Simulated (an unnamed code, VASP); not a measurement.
**F: VASP beside the unnamed code**

```xyz
4
Lattice="2.7500 -1.6400 0.0000 2.7500 1.6400 0.0000 -1.5347 0.0000 7.1164" Properties=species:S:1:pos:R:3 pbc="T T T"
F     4.1645   -0.6002    0.7095
F     0.5682   -0.6002    2.8487
F    -0.1992    0.6002    6.4069
F     3.3971    0.6002    4.2677
```

Alike in both runs: task single point; functional r2SCAN; k mesh 6 × 6 × 4; occupations gaussian, width 0.1 eV; no spin polarisation.

```csv
,VASP,unnamed code
version,VASP 6.6.1,unnamed code
potentials or method,"VASP PAW PBE potentials, release 64 (F)","scalar-relativistic, plane waves, PAW"
plane-wave cutoff (eV),520,500
valence electrons in the cell,28,28
```

|  | VASP | unnamed code | unnamed code less VASP |
| --- | --- | --- | --- |
| gap on the k mesh at the Fermi level (eV) | 2.73 | 2.80 | +0.064 |
| least direct gap on the mesh (eV) | 2.73 | 2.80 | +0.064 |
| pressure (GPa) | -6.5 | -6.7 | -0.24 |
| traceless stress, the component that is largest in VASP (GPa) | -9.42 | -10.86 | -1.440 |
| rms of the force components (eV/Å) | 1.254 | 1.449 | +0.1947 |

VASP's potentials were made for PBE, not for r2SCAN. Atom by atom the forces differ by 0.195 eV/Å (rms over components). The functional is the same, so the differences come from potentials, cutoffs and numerics.
